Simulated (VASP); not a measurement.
# Cu (P6_3/mmc) in VASP: relaxation of cell and atoms with r2SCAN

Aim: the relaxation of cell and atoms of Cu with r2SCAN.

Program: VASP 6.6.1. These are calculated values, not measurements. Logs are shortened: lines on timing, memory, paths and dates and some standing lists are left out, and cuts for length are marked.

## (1) The cell of the first run

It takes space group P6_3/mmc (No. 194, hexagonal). Conventional cell: a = 2.511 Å, b = 2.511 Å, c = 4.098 Å, α = 90.00°, β = 90.00°, γ = 120.00°. Within 3.3 Å of Cu (site symmetry -6m2) lie 12 Cu at 2.51 Å.

This isn't the form of Cu at room conditions, which is fcc.

## (2) Relaxation of cell and atoms, r2SCAN, target pressure 4 GPa, at which the enthalpy is minimised

POSCAR reads:

```
Cu
1.0
    2.5107225725      0.0000000000      0.0000000000
   -1.2553612863      2.1743495296      0.0000000000
    0.0000000000      0.0000000000      4.0976400190
Cu
2
Direct
    0.3333333333      0.6666666667      0.2500000000
    0.6666666667      0.3333333333      0.7500000000
```

INCAR.step1 reads:

```
  PREC = Accurate
  ENCUT = 600
  ISMEAR = 0
  SIGMA = 0.1
  LREAL = F
  LASPH = T
  NELM = 80
  GGA = PE
  ALGO = Normal
  EDIFF = 1E-4
  LWAVE = T
  LCHARG = F
```

INCAR.step2 reads:

```
  PREC = Accurate
  ENCUT = 600
  EDIFF = 1E-6
  ISMEAR = 0
  SIGMA = 0.1
  LREAL = F
  LASPH = T
  NELM = 80
  ALGO = Normal
  ISIF = 3
  LWAVE = F
  LCHARG = F
  METAGGA = R2SCAN
  LMIXTAU = T
  IBRION = 2
  NSW = 70
  EDIFFG = -0.008
  PSTRESS = 40.0
  ISTART = 1
```

KPOINTS reads:

```
regular mesh
0
Gamma
  18 18 10
```

Potentials or basis: VASP PAW PBE potentials, release 64 (Cu).

Started as:

```console
cat potpaw_PBE.64/Cu/POTCAR > POTCAR
cp INCAR.step1 INCAR
mpirun -np 1 vasp_std > vasp.out
cp INCAR.step2 INCAR
mpirun -np 1 vasp_std > vasp.out
```

OUTCAR:

```text
PREC = Accurate
   ENCUT = 600
   EDIFF = 1E-6
   ISMEAR = 0
   LREAL = F
   LASPH = T
   NELM = 80
   ISIF = 3
   METAGGA = R2SCAN
   IBRION = 2
   NSW = 70
   EDIFFG = -0.008
   PSTRESS = 40.0
   ISTART = 1

 ion  position               nearest neighbor table
   1  0.333  0.667  0.250-   2 2.51   2 2.51   2 2.51   2 2.51   2 2.51   2 2.51
   2  0.667  0.333  0.750-   1 2.51   1 2.51   1 2.51   1 2.51   1 2.51   1 2.51

  LATTYP: Found a hexagonal cell.
 ALAT       =     2.5107225725
 C/A-ratio  =     1.6320560718

  Lattice vectors:

 A1 = (   2.5107225725,   0.0000000000,   0.0000000000)
 A2 = (  -1.2553612863,   2.1743495296,   0.0000000000)
 A3 = (   0.0000000000,   0.0000000000,   4.0976400190)

Analysis of symmetry for initial positions (statically):
=====================================================================
 Subroutine PRICEL returns:
 Original cell was already a primitive cell.

 Routine SETGRP: Setting up the symmetry group for a
 hexagonal supercell.

 Subroutine GETGRP returns: Found 24 space group operations
 (whereof 12 operations were pure point group operations)
 out of a pool of 24 trial point group operations.

The static configuration has the point symmetry D_3d.
 The point group associated with its full space group is D_6h.

Analysis of symmetry for dynamics (positions and initial velocities):
=====================================================================
 Subroutine PRICEL returns:
 Original cell was already a primitive cell.

 Routine SETGRP: Setting up the symmetry group for a
 hexagonal supercell.

 Subroutine GETGRP returns: Found 24 space group operations
 (whereof 12 operations were pure point group operations)
 out of a pool of 24 trial point group operations.

The dynamic configuration has the point symmetry D_3d.
 The point group associated with its full space group is D_6h.

 Subroutine INISYM returns: Found 24 space group operations
 (whereof 12 operations are pure point group operations),
 and found     1 'primitive' translations

----------------------------------------------------------------------------------------

                                     Primitive cell

  volume of cell :      22.3698

  direct lattice vectors                    reciprocal lattice vectors
     2.510722573  0.000000000  0.000000000     0.398291715  0.229953829  0.000000000
    -1.255361286  2.174349530  0.000000000     0.000000000  0.459907658  0.000000000
     0.000000000  0.000000000  4.097640019     0.000000000  0.000000000  0.244042911

  length of vectors
     2.510722573  2.510722572  4.097640019     0.459907658  0.459907658  0.244042911

  position of ions in fractional coordinates (direct lattice)
     0.333333333  0.666666667  0.250000000
     0.666666667  0.333333333  0.750000000

  ion indices of the primitive-cell ions
   primitive index   ion index
                 1           1
                 2           2

----------------------------------------------------------------------------------------

 KPOINTS: regular mesh

Automatic generation of k-mesh.
 Grid dimensions read from file:
 generate k-points for:   18   18   10

 Generating k-lattice:

  Cartesian coordinates                     Fractional coordinates (reciprocal lattice)
     0.022127318  0.012775213  0.000000000     0.055555556 -0.000000000  0.000000000
     0.000000000  0.025550425  0.000000000     0.000000000  0.055555556  0.000000000
     0.000000000  0.000000000  0.024404291     0.000000000  0.000000000  0.100000000

  Length of vectors
     0.025550425  0.025550425  0.024404291

  Shift w.r.t. Gamma in fractional coordinates (k-lattice)
     0.000000000  0.000000000  0.000000000

 Subroutine IBZKPT returns following result:
 ===========================================

 Found    222 irreducible k-points:

 Following reciprocal coordinates:
            Coordinates               Weight
  0.000000  0.000000  0.000000      1.000000
  0.055556 -0.000000  0.000000      6.000000
  0.111111 -0.000000  0.000000      6.000000
  0.166667 -0.000000  0.000000      6.000000
  0.222222 -0.000000  0.000000      6.000000
  0.277778 -0.000000  0.000000      6.000000
[... 16 lines left out ...]
  0.333333  0.111111  0.000000     12.000000
  0.388889  0.111111  0.000000     12.000000
 [... further k-points ...]
   k-points           NKPTS =    222   k-points in BZ     NKDIM =    222   number of bands    NBANDS=     15
   number of dos      NEDOS =    301   number of ions     NIONS =      2
   total plane-waves  NPLWV =  14400
   dimension x,y,z NGX =    20 NGY =   20 NGZ =   36
   dimension x,y,z NGXF=    40 NGYF=   40 NGZF=   72
   ions per type =               2
   NGX,Y,Z   is equivalent  to a cutoff of  13.24, 13.24, 14.61 a.u.
   NGXF,Y,Z  is equivalent  to a cutoff of  26.49, 26.49, 29.21 a.u.
 SYSTEM =  unknown system
   PREC   = accura    normal or accurate (medium, high low for compatibility)
   ISTART =      1    job   : 0-new  1-cont  2-samecut
   ICHARG =      0    charge: 1-file 2-atom 10-const
   ISPIN  =      1    spin polarized calculation?
   LNONCOLLINEAR =      F non collinear calculations
   LSORBIT =      F    spin-orbit coupling
   LASPH  =      T    aspherical Exc in radial PAW
   ENCUT  =  600.0 eV  44.10 Ry    6.64 a.u.   5.01  5.01  8.18*2*pi/ulx,y,z
   NELM   =     80;   NELMIN=  2; NELMDL=  0     # of ELM steps
   EDIFF  = 0.1E-05   stopping-criterion for ELM
   LREAL  =      F    real-space projection
   EDIFFG = -.8E-02   stopping-criterion for IOM
   NSW    =     70    number of steps for IOM
   IBRION =      2    ionic relax: 0-MD 1-quasi-New 2-CG
   NFREE  =      1    steps in history (QN), initial steepest desc. (CG)
   ISIF   =      3    stress and relaxation
   ISYM   =      2    0-nonsym 1-usesym 2-fastsym
   POTIM  = 0.5000    time-step for ionic-motion
   TEBEG  =    0.0;   TEEND  =   0.0 temperature during run
   PSTRESS=   40.0 pullay stress
   NELECT =      22.0000    total number of electrons
   NUPDOWN=      -1.0000    fix difference up-down
   EMIN   =  10.00;   EMAX   =-10.00  energy-range for DOS
   EFERMI =   0.00;   METHOD = LEGACY
   ISMEAR =     0;   SIGMA  =   0.10  broadening in eV -4-tet -1-fermi 0-gaus
   EFERMI_NEDOS =   21; number of points for ismear=-14 and -15
   IALGO  =     38    algorithm
   IMIX   =      4    mixing-type and parameters
     AMIX     =   0.40;   BMIX     =  1.00
     AMIX_MAG =   1.60;   BMIX_MAG =  1.00
  volume/ion in A,a.u.               =      11.18        75.48
  Fermi-wavevector in a.u.,A,eV,Ry     =   1.628028  3.076526 36.061886  2.650474
  Thomas-Fermi vector in A             =   2.720726
   LORBIT       =      0    0 simple, 1 ext, 2 COOP (PROOUT), +10 PAW based schemes
   METAGGA = R2SCAN    functional components
   LHFCALC =     F    Hartree Fock is set to
   AEXX    =    0.0000 exact exchange contribution
   IVDW    =     0    specifies the selected vdW correction
   LEPSILON=     F    determine dielectric tensor
   LRPA    =     F    only Hartree local field effects (RPA)
 conjugate gradient relaxation of ions
 non-spin polarized calculation
 Gauss-broadening in eV      SIGMA  =   0.10
  energy-cutoff  :      600.00
  volume of cell :       22.37
 maximum number of plane-waves:       768
 NGX is ok and might be reduce to    20

--------------------------------------- Ionic step        1  -------------------------------------------

 number of electron      21.9999991 magnetization

 Free energy of the ion-electron system (eV)
  ---------------------------------------------------
  ext. energy  EPLUGINS =         0.00000000
  ---------------------------------------------------
  free energy    TOTEN  =       -21.62307835 eV

  energy without entropy =      -21.61880081  energy(sigma->0) =      -21.62093958

------------------------ aborting loop because EDIFF is reached ----------------------------------------

  FORCE on cell =-STRESS in cart. coord.  units (eV):
  Direction    XX          YY          ZZ          XY          YZ          ZX
  --------------------------------------------------------------------------------------
  -------------------------------------------------------------------------------------
  Total        0.6778519      0.6778519      0.6747793     -0.0000000      0.0000000      0.0000000
  in kB       48.5493575     48.5493575     48.3292908     -0.0000000      0.0000000      0.0000000
  external PRESSURE =       8.4760020 kB  Pullay stress =      40.0000000 kB

 VOLUME and BASIS-vectors are now :
 -----------------------------------------------------------------------------
  energy-cutoff  :      600.00
  volume of cell :       22.37
      direct lattice vectors                 reciprocal lattice vectors
     2.510722573  0.000000000  0.000000000     0.398291715  0.229953829  0.000000000
    -1.255361286  2.174349530  0.000000000     0.000000000  0.459907658  0.000000000
     0.000000000  0.000000000  4.097640019     0.000000000  0.000000000  0.244042911
[... 46 lines left out ...]
  FREE ENERGIE OF THE ION-ELECTRON SYSTEM (eV)
  ---------------------------------------------------
  free  energy   TOTEN  =       -21.6280111644 eV

  energy  without entropy=      -21.6237148171  energy(sigma->0) =      -21.62586299

  enthalpy is  TOTEN    =       -21.0647300445 eV   P V=        0.5632811199

--------------------------------------- Ionic step        3  -------------------------------------------

 number of electron      21.9999991 magnetization

 Free energy of the ion-electron system (eV)
  ---------------------------------------------------
  ext. energy  EPLUGINS =         0.00000000
  ---------------------------------------------------
  free energy    TOTEN  =       -21.62619170 eV

  energy without entropy =      -21.62190364  energy(sigma->0) =      -21.62404767

 E-fermi :   7.9602     XC(G=0): -14.0793

 val. band max:        7.9555364221   @ k =   0.2778   0.1111   0.4000
 cond. band min:       7.9616463926   @ k =   0.2222   0.2222   0.5000
 fundamental gap:      0.0061099705
 Fermi energy:         7.9602108942

 k-point     1 :       0.0000    0.0000    0.0000
  band No.  band energies     occupation
      1      -2.0445      2.00000
      2       2.4902      2.00000
      3       4.7219      2.00000
      4       4.7809      2.00000
      5       4.7811      2.00000
      6       5.0103      2.00000
      7       5.0105      2.00000
      8       5.3107      2.00000
      9       5.3107      2.00000
     10       6.1261      2.00000
     11       6.1261      2.00000
     12       6.8313      2.00000
     13      12.2627      0.00000
     14      30.5722      0.00000
     15      31.5618      0.00000
[... 397 lines left out ...]
 k-point    24 :       0.3889    0.1111    0.0000
  band No.  band energies     occupation
      1       2.7950      2.00000
      2       3.2025      2.00000
      3       3.3283      2.00000
      4       4.3672      2.00000
      5       4.6241      2.00000
      6       4.7983      2.00000
      7       5.0524      2.00000
      8       6.1090      2.00000
      9       6.2279      2.00000
     10       6.2427      2.00000
     11       7.7357      1.99850
     12      11.0854      0.00000
     13      15.9862      0.00000
     14      16.6264      0.00000
     15      19.3902      0.00000

 [... further k-points ...]

------------------------ aborting loop because EDIFF is reached ----------------------------------------

  FORCE on cell =-STRESS in cart. coord.  units (eV):
  Direction    XX          YY          ZZ          XY          YZ          ZX
  --------------------------------------------------------------------------------------
  -------------------------------------------------------------------------------------
  Total        0.5524043      0.5524043      0.5485701     -0.0000000      0.0000000      0.0000000
  in kB       39.3662609     39.3662609     39.0930178     -0.0000000      0.0000000      0.0000000
  external PRESSURE =      -0.7248201 kB  Pullay stress =      40.0000000 kB

 VOLUME and BASIS-vectors are now :
 -----------------------------------------------------------------------------
  energy-cutoff  :      600.00
  volume of cell :       22.48
      direct lattice vectors                 reciprocal lattice vectors
     2.514966560 -0.000000000  0.000000000     0.397619601  0.229565784  0.000000000
    -1.257483280  2.178024930  0.000000000     0.000000000  0.459131567 -0.000000000
    -0.000000000  0.000000000  4.104388153    -0.000000000 -0.000000000  0.243641674

 POSITION                                       TOTAL-FORCE (eV/Angst)
 -----------------------------------------------------------------------------------
     -0.00000      1.45202      1.02610         0.000000     -0.000000     -0.000000
      1.25748      0.72601      3.07829        -0.000000      0.000000      0.000000
 -----------------------------------------------------------------------------------
    total drift:                               -0.000000      0.000000     -0.000000

  FREE ENERGIE OF THE ION-ELECTRON SYSTEM (eV)
  ---------------------------------------------------
  free  energy   TOTEN  =       -21.6261916953 eV

  energy  without entropy=      -21.6219036393  energy(sigma->0) =      -21.62404767

  enthalpy is  TOTEN    =       -21.0648944695 eV   P V=        0.5612972257

 reached required accuracy - stopping structural energy minimisation
```

Run time: 4.7 min. Hardware: 1 thread of Intel Xeon 6975P-C (Granite Rapids), shared host; peak memory 0.21 GiB.

What came out:

* Free energy: -21.6262 eV
* Relaxed volume: 11.24 Å³/atom
* Relaxed cell: a = 2.515 Å, b = 2.515 Å, c = 4.104 Å, α = 90.00°, β = 90.00°, γ = 120.00°
* Space group after relaxing (to 0.1 Å): P6_3/mmc (No. 194)
* Energy change on relaxing (the run minimises the enthalpy): -1.6 meV/atom
* Ionic steps: 3
* Pressure after relaxing: 3.9 GPa
* Band gap on the k mesh: zero (bands 11 and 12 overlap by 6.47 eV)

The path:
| step | energy change (eV) | largest force (eV/Å) | pressure (GPa) | volume (Å³) |
| --- | --- | --- | --- | --- |
| 1 | 0.0000 | 0.0000 | 4.85 | 22.37 |
| 2 | -0.0049 | 0.0000 | 3.29 | 22.56 |
| 3 | -0.0031 | 0.0000 | 3.93 | 22.48 |

Final structure:
```
CELL_PARAMETERS angstrom
2.51497 0.00000 0.00000
-1.25748 2.17802 0.00000
0.00000 0.00000 4.10439
ATOMIC_POSITIONS crystal
Cu 0.33333 0.66667 0.25000
Cu 0.66667 0.33333 0.75000
```

Caveat: the cell is relaxed towards a set pressure, so the run minimises the enthalpy, not the energy; the PAW data sets were made with another functional, which shifts forces and pressure a little.
